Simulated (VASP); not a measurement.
# Ag2BrCl (R-3m) in VASP: further runs

Aim: see how the results for Ag2BrCl move with the level of theory and the settings. Levels: PBE, r2SCAN. Tasks: single point.

Program: VASP 6.6.1. These are calculated values, not measurements. Logs are shortened: lines on timing, memory, paths and dates and some standing lists are left out, and cuts for length are marked.

## (1) The cell of the first run

It takes space group R-3m (No. 166, trigonal). The conventional cell has a = 4.015 Å, b = 4.015 Å, c = 19.552 Å, α = 90.00°, β = 90.00°, γ = 120.00°. Within 3.7 Å of Cl (site symmetry -3m) lie 6 Ag at 2.79 Å. Within 3.8 Å of Br (site symmetry -3m) lie 6 Ag at 2.87 Å. Within 3.7 Å of Ag (site symmetry 3m) lie 3 Cl at 2.79 Å and 3 Br at 2.87 Å.

## (2) Single point, PBE

Contents of INCAR:

```
SYSTEM = Ag2BrCl
ALGO = Normal
EDIFF = 1E-6
ENCUT = 520
GGA = PE
ISIF = 2
ISMEAR = 0
LASPH = .True.
LCHARG = .False.
LREAL = .False.
LWAVE = .False.
NBANDS = 26
NELM = 60
PREC = Accurate
SIGMA = 0.01
```

Contents of KPOINTS:

```
k-points
0
Gamma
  8 8 8
  0 0 0
```

Contents of POSCAR:

```
Ag2BrCl
1.0
    2.0076808236      1.1591350639      6.5173534928
   -2.0076808236      1.1591350639      6.5173534928
    0.0000000000     -2.3182701279      6.5173534928
Cl Br Ag
1 1 2
Direct
    1.0000000000      0.0000000000      0.0000000000
    0.5000000000      0.5000000000      0.5000000000
    0.2536132635      0.2536132635      0.2536132635
    0.7463867365      0.7463867365      0.7463867365
```

Potentials or basis: VASP PAW PBE potentials, release 64 (Cl, Br, Ag).

Run with:

```
$ cat potpaw_PBE.64/Cl/POTCAR potpaw_PBE.64/Br/POTCAR potpaw_PBE.64/Ag/POTCAR > POTCAR
$ mpirun -np 1 vasp_std > vasp.out
```

OUTCAR:

```text
SYSTEM = Ag2BrCl
   EDIFF = 1E-6
   ENCUT = 520
   GGA = PE
   ISIF = 2
   ISMEAR = 0
   LASPH = .True.
   LREAL = .False.
   NELM = 60
   PREC = Accurate

 ion  position               nearest neighbor table
   1  0.000  0.000  0.000-   4 2.79   3 2.79   4 2.79   4 2.79   3 2.79   3 2.79
   2  0.500  0.500  0.500-   3 2.87   4 2.87   3 2.87   3 2.87   4 2.87   4 2.87
   3  0.254  0.254  0.254-   1 2.79   1 2.79   1 2.79   2 2.87   2 2.87   2 2.87
   4  0.746  0.746  0.746-   1 2.79   1 2.79   1 2.79   2 2.87   2 2.87   2 2.87

  LATTYP: Found a trigonal (rhomboedric) cell.
 ALAT       =     6.9173891705
 COS(alpha) =     0.8315252122

  Lattice vectors:

 A1 = (   2.0076808236,   1.1591350639,   6.5173534928)
 A2 = (  -2.0076808236,   1.1591350639,   6.5173534928)
 A3 = (   0.0000000000,  -2.3182701279,   6.5173534928)

Analysis of symmetry for initial positions (statically):
=====================================================================
 Subroutine PRICEL returns:
 Original cell was already a primitive cell.

 Routine SETGRP: Setting up the symmetry group for a
 trigonal (rhombohedral) supercell.

 Subroutine GETGRP returns: Found 12 space group operations
 (whereof 12 operations were pure point group operations)
 out of a pool of 12 trial point group operations.

The static configuration has the point symmetry D_3d.

Analysis of symmetry for dynamics (positions and initial velocities):
=====================================================================
 Subroutine PRICEL returns:
 Original cell was already a primitive cell.

 Routine SETGRP: Setting up the symmetry group for a
 trigonal (rhombohedral) supercell.

 Subroutine GETGRP returns: Found 12 space group operations
 (whereof 12 operations were pure point group operations)
 out of a pool of 12 trial point group operations.

The dynamic configuration has the point symmetry D_3d.

 Subroutine INISYM returns: Found 12 space group operations
 (whereof 12 operations are pure point group operations),
 and found     1 'primitive' translations

----------------------------------------------------------------------------------------

                                     Primitive cell

  volume of cell :      91.0021

  direct lattice vectors                    reciprocal lattice vectors
     2.007680824  1.159135064  6.517353493     0.249043570  0.143785372  0.051145505
    -2.007680824  1.159135064  6.517353493    -0.249043570  0.143785372  0.051145505
     0.000000000 -2.318270128  6.517353493     0.000000000 -0.287570745  0.051145505

[... 89 lines left out ...]
   EDIFFG = 0.1E-04   stopping-criterion for IOM
   NSW    =      0    number of steps for IOM
   IBRION =     -1    ionic relax: 0-MD 1-quasi-New 2-CG
   NFREE  =      0    steps in history (QN), initial steepest desc. (CG)
   ISIF   =      2    stress and relaxation
   ISYM   =      2    0-nonsym 1-usesym 2-fastsym
   POTIM  = 0.5000    time-step for ionic-motion
   TEBEG  =    0.0;   TEEND  =   0.0 temperature during run
   PSTRESS=    0.0 pullay stress
   NELECT =      36.0000    total number of electrons
   NUPDOWN=      -1.0000    fix difference up-down
   EMIN   =  10.00;   EMAX   =-10.00  energy-range for DOS
   EFERMI =   0.00;   METHOD = LEGACY
   ISMEAR =     0;   SIGMA  =   0.01  broadening in eV -4-tet -1-fermi 0-gaus
   EFERMI_NEDOS =   21; number of points for ismear=-14 and -15
   IALGO  =     38    algorithm
   IMIX   =      4    mixing-type and parameters
     AMIX     =   0.40;   BMIX     =  1.00
     AMIX_MAG =   1.60;   BMIX_MAG =  1.00
  volume/ion in A,a.u.               =      22.75       153.53
  Fermi-wavevector in a.u.,A,eV,Ry     =   1.201781  2.271036 19.650582  1.444277
  Thomas-Fermi vector in A             =   2.337580
   LORBIT       =      0    0 simple, 1 ext, 2 COOP (PROOUT), +10 PAW based schemes
   GGA     = PE    functional components
   LHFCALC =     F    Hartree Fock is set to
   AEXX    =    0.0000 exact exchange contribution
   IVDW    =     0    specifies the selected vdW correction
   LEPSILON=     F    determine dielectric tensor
   LRPA    =     F    only Hartree local field effects (RPA)
 non-spin polarized calculation
 Gauss-broadening in eV      SIGMA  =   0.01
  energy-cutoff  :      520.00
  volume of cell :       91.00
 maximum number of plane-waves:      2468
 NGX is ok and might be reduce to    54
   NGX = 25   NGY = 25   NGZ = 25

 number of electron      36.0000000 magnetization

 Free energy of the ion-electron system (eV)
  ---------------------------------------------------
  ext. energy  EPLUGINS =         0.00000000
  ---------------------------------------------------
  free energy    TOTEN  =       -10.37975980 eV

  energy without entropy =      -10.37975980  energy(sigma->0) =      -10.37975980

 E-fermi :   3.6565     XC(G=0):  -9.8509

 val. band max:        3.5912459924   @ k =   0.0000   0.0000   0.0000
 cond. band min:       4.3292283067   @ k =   0.0000   0.0000   0.0000
 fundamental gap:      0.7379823143
 Fermi energy:         3.6565082852

 k-point     1 :       0.0000    0.0000    0.0000
  band No.  band energies     occupation
      1     -11.5088      2.00000
      2     -10.9993      2.00000
      3      -1.5843      2.00000
      4      -0.5700      2.00000
      5      -0.5700      2.00000
      6       0.9804      2.00000
[... 685 lines left out ...]
     25      11.9504      0.00000
     26      13.2156      0.00000

 [... further k-points ...]

------------------------ aborting loop because EDIFF is reached ----------------------------------------

  FORCE on cell =-STRESS in cart. coord.  units (eV):
  Direction    XX          YY          ZZ          XY          YZ          ZX
  --------------------------------------------------------------------------------------
  -------------------------------------------------------------------------------------
  Total        0.7405644      0.7405644      0.7289372      0.0000000     -0.0000000      0.0000000
  in kB       13.0383365     13.0383365     12.8336277      0.0000000     -0.0000000      0.0000000
  external PRESSURE =      12.9701002 kB  Pullay stress =       0.0000000 kB

 VOLUME and BASIS-vectors are now :
 -----------------------------------------------------------------------------
  energy-cutoff  :      520.00
  volume of cell :       91.00
      direct lattice vectors                 reciprocal lattice vectors
     2.007680824  1.159135064  6.517353493     0.249043570  0.143785372  0.051145505
    -2.007680824  1.159135064  6.517353493    -0.249043570  0.143785372  0.051145505
     0.000000000 -2.318270128  6.517353493     0.000000000 -0.287570745  0.051145505

 POSITION                                       TOTAL-FORCE (eV/Angst)
 -----------------------------------------------------------------------------------
      0.00000      0.00000      0.00000        -0.000000      0.000000      0.000000
      0.00000     -0.00000      9.77603         0.000000      0.000000      0.000000
      0.00000     -0.00000      4.95866        -0.000000      0.000000     -0.030244
      0.00000     -0.00000     14.59340        -0.000000     -0.000000      0.030244
 -----------------------------------------------------------------------------------
    total drift:                               -0.000000      0.000000     -0.000000

  FREE ENERGIE OF THE ION-ELECTRON SYSTEM (eV)
  ---------------------------------------------------
  free  energy   TOTEN  =       -10.3797598020 eV

  energy  without entropy=      -10.3797598020  energy(sigma->0) =      -10.37975980
```

Wall time 13 min (1 thread of Oxide Virtual Turin-like, shared host); peak memory 0.44 GiB.

Results:

```yaml
Free_energy: -10.3798 eV
Pressure: 1.3 GPa
Largest_force: 0.030 eV/Å
Band_gap_on_the_k_mesh: 0.74 eV
```

Forces in eV/Å, atoms in the order of the input:
```
Cl   0.000  0.000  0.000
Br   0.000  0.000  0.000
Ag   0.000  0.000 -0.030
Ag   0.000  0.000  0.030
```

A k mesh can miss the band edges.

## (3) Single point, r2SCAN

POSCAR is that of step 2.

Contents of INCAR.step1:

```
SYSTEM = Ag2BrCl
PREC = Accurate
ENCUT = 520
ISMEAR = 0
SIGMA = 0.01
LREAL = .False.
LASPH = .True.
NELM = 60
NBANDS = 26
GGA = PE
ALGO = Normal
EDIFF = 1E-4
LWAVE = .True.
LCHARG = .False.
```

Contents of INCAR.step2:

```
SYSTEM = Ag2BrCl
PREC = Accurate
ENCUT = 520
EDIFF = 1E-6
ISMEAR = 0
SIGMA = 0.01
LREAL = .False.
LASPH = .True.
NELM = 60
ALGO = Normal
ISIF = 2
LWAVE = .False.
LCHARG = .True.
METAGGA = R2SCAN
LMIXTAU = .True.
LELF = .True.
LVHAR = .True.
NBANDS = 26
ISTART = 1
```

Contents of KPOINTS:

```
Automatic mesh
0
Gamma
  8 8 8
  0 0 0
```

Potentials or basis: VASP PAW PBE potentials, release 64 (Cl, Br, Ag).

Run with:

```
$ cat potpaw_PBE.64/Cl/POTCAR potpaw_PBE.64/Br/POTCAR potpaw_PBE.64/Ag/POTCAR > POTCAR
$ cp INCAR.step1 INCAR
$ mpirun -np 1 vasp_std > vasp.out
$ cp INCAR.step2 INCAR
$ mpirun -np 1 vasp_std > vasp.out
```

Wall time 50 min (1 thread of Oxide Virtual Turin-like, shared host); peak memory 0.48 GiB.

The run converged. Its results:

```
Free energy            : -64.1458 eV
Pressure               : -0.1 GPa
Band gap on the k mesh : 1.28 eV
```

Forces in eV/Å, atoms in the order of the input:
```
Cl   0.000  0.000  0.000
Br   0.000  0.000  0.000
Ag   0.000  0.000  0.002
Ag   0.000  0.000 -0.002
```

Levels at points of the mesh, in eV from the valence-band top:
```csv
k point,band 14,band 15,band 16,band 17,band 18,band 19,band 20,band 21,band 22,band 23
"(0.00, 0.00, 0.00)",-2.20,-2.20,-1.94,0.00,0.00,1.28,4.48,7.16,7.77,7.77
"(0.50, 0.00, 0.00)",-1.99,-1.30,-1.21,-1.01,-0.86,4.02,4.39,6.71,7.12,8.00
"(0.50, 0.50, 0.00)",-2.16,-2.06,-1.94,-0.04,-0.02,2.51,4.48,6.98,7.81,7.83
"(0.50, 0.50, 0.50)",-2.10,-1.01,-1.01,-0.60,-0.60,3.32,3.43,7.85,8.15,9.24
```

Caveat: the PAW data sets were made with another functional, which shifts forces and pressure a little. A k mesh can miss the band edges.
